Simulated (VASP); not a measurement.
The system is Ti2H.

```
Ti H
1.0
     4.38688    0.00000    0.00000
     0.00000    3.51363    2.30032
     0.00000   -3.51363    2.30032
Ti H
4 2
Direct
  0.72795 0.81552 0.35143
  0.27205 0.35143 0.81552
  0.72795 0.35143 0.81552
  0.27205 0.81552 0.35143
  0.50000 0.43931 0.62585
  0.50000 0.62585 0.43931
```

The cell was built from a structure type or drawn by symmetry, and may not be a known phase.

* Program: VASP 6.6.1
* Task: relaxation of cell and atoms
* Functional: PBE
* Potentials or basis: VASP PAW PBE potentials, release 64 (Ti_sv, H)
* Cutoff: 500 eV
* k mesh: 4 × 4 × 4
* Occupations: gaussian, width 0.1 eV
* Spin: no spin polarisation

At the start: pressure 55.1 GPa; volume 11.82 Å³/atom.

Task: Where does the relaxation end?

Result: Over 37 steps the energy falls by 1586.1 meV/atom and the volume is 13.30 Å³/atom (+12.5 %); space group Amm2 (No. 38, to 0.1 Å) before, Cmmm (No. 65, to 0.1 Å).

Step by step:
```csv
step,energy change (eV),largest force (eV/Å),pressure (GPa),volume (Å³)
1,0.0000,7.8887,55.15,70.91
2,-3.4413,1.7248,-5.36,120.28
3,-5.7123,1.9590,2.45,91.44
4,-5.7365,1.8817,3.25,90.57
5,-5.7584,1.7193,4.85,88.99
6,-6.3617,0.8350,-2.57,95.69
7,-6.4043,0.8378,-4.78,98.57
8,-6.6733,0.6816,-2.56,93.84
9,-6.8307,1.6101,2.74,86.92
10,-6.9362,1.6362,3.29,85.64
11,-7.1502,1.6205,5.83,81.74
12,-6.7744,2.1896,14.74,73.73
13,-7.1789,1.6279,7.14,80.16
14,-7.4421,1.1316,3.89,81.47
15,-7.6250,1.0070,-0.49,83.62
16,-7.6284,1.0284,-1.00,83.92
17,-7.7495,1.0414,-1.46,83.90
18,-8.0675,1.0652,-2.58,83.84
19,-8.4248,0.9951,-3.77,83.70
20,-8.6310,0.9271,-2.01,81.52
21,-8.9193,0.8730,5.26,75.20
22,-9.1176,0.6530,4.23,75.83
23,-9.2072,0.4872,3.86,76.60
24,-9.3229,0.3082,0.16,79.26
25,-9.3523,0.2789,-2.98,82.01
26,-9.4298,0.2371,-1.89,81.13
27,-9.4611,0.2640,-0.71,80.22
28,-9.4780,0.1673,0.31,79.42
29,-9.4801,0.1586,0.86,79.02
30,-9.4862,0.1566,0.04,79.69
31,-9.4866,0.1558,-0.24,79.93
32,-9.4922,0.1358,-0.32,80.05
33,-9.5021,0.0924,-0.54,80.43
34,-9.5033,0.0926,-0.64,80.59
35,-9.5083,0.0780,-0.32,80.29
36,-9.5147,0.0557,0.65,79.39
37,-9.5166,0.0342,0.17,79.78
```

Final structure:
```yaml
crystal:
  lattice:
    - [5.38259, 0.00000, 0.00000]
    - [0.00000, 2.72811, 2.71640]
    - [0.00000, -2.72811, 2.71640]
  atoms:
    - { symbol: Ti, position: [0.74902, 0.90036, 0.39967] }
    - { symbol: Ti, position: [0.25098, 0.39967, 0.90036] }
    - { symbol: Ti, position: [0.74902, 0.39967, 0.90036] }
    - { symbol: Ti, position: [0.25098, 0.90036, 0.39967] }
    - { symbol: H, position: [0.50000, 0.16335, 0.63565] }
    - { symbol: H, position: [0.50000, 0.63565, 0.16335] }
```

Caveat: the k points lie up to 0.41 Å⁻¹ apart in the final cell, too coarse for converged energies and pressures of a metal; a cell axis changed by over 15 % at a fixed basis, so the end point is rough.

Time and hardware: the PBE cell relaxation behind this (6 atoms in its input) took 16 min on one MPI rank of Intel Xeon Platinum 8124M (Skylake/Cascade Lake). Launch command: `mpirun -np 1 vasp_std > vasp.out`. The host was shared with other jobs, which can slow a run.
